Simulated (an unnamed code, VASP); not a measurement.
Ca in VASP and in the unnamed code

```
Ca
1.0
     3.85355    0.00000    0.00000
    -1.92678    3.33727    0.00000
     0.00000    0.00000   18.94791
Ca
6
Cartesian
  0.0000 0.0000 0.0000
  0.0000 2.2248 3.1624
  1.9268 1.1124 6.3115
  0.0000 0.0000 9.4740
  1.9268 1.1124 12.6364
  0.0000 2.2248 15.7855
```

Alike in both runs: functional PBEsol; k mesh 12 × 12 × 3; occupations gaussian, width 0.1 eV; no spin polarisation.

The unnamed code relaxed the structure, and its values are those at the end. VASP's run is a single point on that final structure, the one shown.

```csv
,VASP,unnamed code
version,VASP 6.6.1,unnamed code
potentials or method,"VASP PAW PBE potentials, release 64 (Ca_sv)","scalar-relativistic, plane waves, PAW"
plane-wave cutoff (eV),520,420
valence electrons in the cell,60,60
```

|  | VASP | unnamed code | unnamed code less VASP |
| --- | --- | --- | --- |
| gap on the k mesh at the Fermi level (eV) | none | none | - |
| pressure (GPa) | 0.0 | 0.0 | 0.00 |

VASP's potentials were made for PBE, not for PBEsol. A gap of «none» marks a metal or a gap that the smearing closes.

Time and hardware:

- unnamed code: 18 s of wall time on 1 thread of an AMD EPYC 9R45 (Zen 5), started by `dft run input.yaml --threads 1 --pin off --max-ram 2560MiB --backend cpu --events-out ev --progress --plain --runs-dir out`.

Each run was timed once on a shared host, so it is rough. The unnamed code's time covers its whole relaxation, of 4 steps. The unnamed code was a development build. These times show the scale of the cost.
